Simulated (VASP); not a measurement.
Li4ScIn2:

```
In Sc Li
1.0
     4.84930    0.00000    0.00000
    -2.42465    4.19962    0.00000
    -2.42465    1.39987    6.63915
In Sc Li
2 1 4
Direct
  0.40695 0.59305 0.22085
  0.26645 0.73355 0.79935
  0.12440 0.87560 0.37320
  0.83600 0.16400 0.50800
  0.70060 0.29940 0.10180
  0.99670 0.00330 0.99010
  0.54100 0.45900 0.62300
```

```yaml
Program: VASP 6.6.1
Task: relaxation of cell and atoms
Functional: PBEsol
Potentials_or_basis: VASP PAW PBE potentials, release 64 (In_d, Sc_sv, Li_sv)
Cutoff: 600 eV
k_mesh: 5 × 5 × 5
Occupations: fermi-dirac, width 0.0657 eV
Spin: no spin polarisation
```

At the start: pressure 0.7 GPa; volume 19.32 Å³/atom.

Problem. How do energy, volume and symmetry change on relaxing?

Solution. Over 21 steps the energy falls by 57.6 meV/atom and the volume is 19.11 Å³/atom (-1.0 %); space group R3m (No. 160, to 0.1 Å) before and after.

The path:
```tsv
step	energy change (eV)	largest force (eV/Å)	pressure (GPa)	volume (Å³)
1	0.0000	1.2892	0.69	135.21
2	-0.1760	0.8682	-0.21	136.78
3	-0.2260	0.5859	-0.80	138.07
4	-0.2785	0.5093	-0.34	136.10
5	-0.3437	0.5062	1.29	130.29
6	-0.3745	0.3658	0.94	130.99
7	-0.3913	0.2684	0.52	132.02
8	-0.3990	0.1399	0.14	133.19
9	-0.4006	0.0792	-0.08	133.96
10	-0.4007	0.0763	-0.09	134.03
11	-0.4020	0.0487	-0.06	133.94
12	-0.4025	0.0272	-0.01	133.82
13	-0.4025	0.0273	-0.01	133.83
14	-0.4028	0.0241	0.00	133.79
15	-0.4029	0.0334	0.01	133.73
16	-0.4031	0.0286	0.01	133.73
17	-0.4034	0.0147	0.02	133.70
18	-0.4031	0.0402	0.02	133.65
19	-0.4035	0.0117	0.01	133.69
20	-0.4035	0.0105	0.00	133.77
21	-0.4035	0.0099	-0.01	133.79
```

Final structure:
```cif
data_structure
_symmetry_space_group_name_H-M 'P 1'
_symmetry_Int_Tables_number 1
_cell_length_a 4.7822
_cell_length_b 4.7822
_cell_length_c 7.2977
_cell_angle_alpha 70.874
_cell_angle_beta 109.126
_cell_angle_gamma 120.000
_cell_volume 133.79
loop_
_atom_site_label
_atom_site_type_symbol
_atom_site_fract_x
_atom_site_fract_y
_atom_site_fract_z
_atom_site_occupancy
In1 In 0.40995 0.59005 0.22986 1
In2 In 0.26776 0.73224 0.80327 1
Sc1 Sc 0.12659 0.87341 0.37976 1
Li1 Li 0.84435 0.15565 0.53304 1
Li2 Li 0.69633 0.30367 0.08898 1
Li3 Li 0.97628 0.02372 0.92885 1
Li4 Li 0.55085 0.44915 0.65254 1
```

Caveat: the cutoff is under 1.25 times the usual one of these potentials, so pressure, stress and relaxed cells hold a basis-set (Pulay) error; the PAW data sets were made with another functional, which shifts forces and pressure a little.

Run time: the PBEsol cell relaxation behind this (7 atoms in its input) took 27 min of wall time on one MPI rank of Intel Xeon 8259CL. Launch command: `mpirun -np 1 vasp_std > vasp.out`. The host was shared with other jobs.
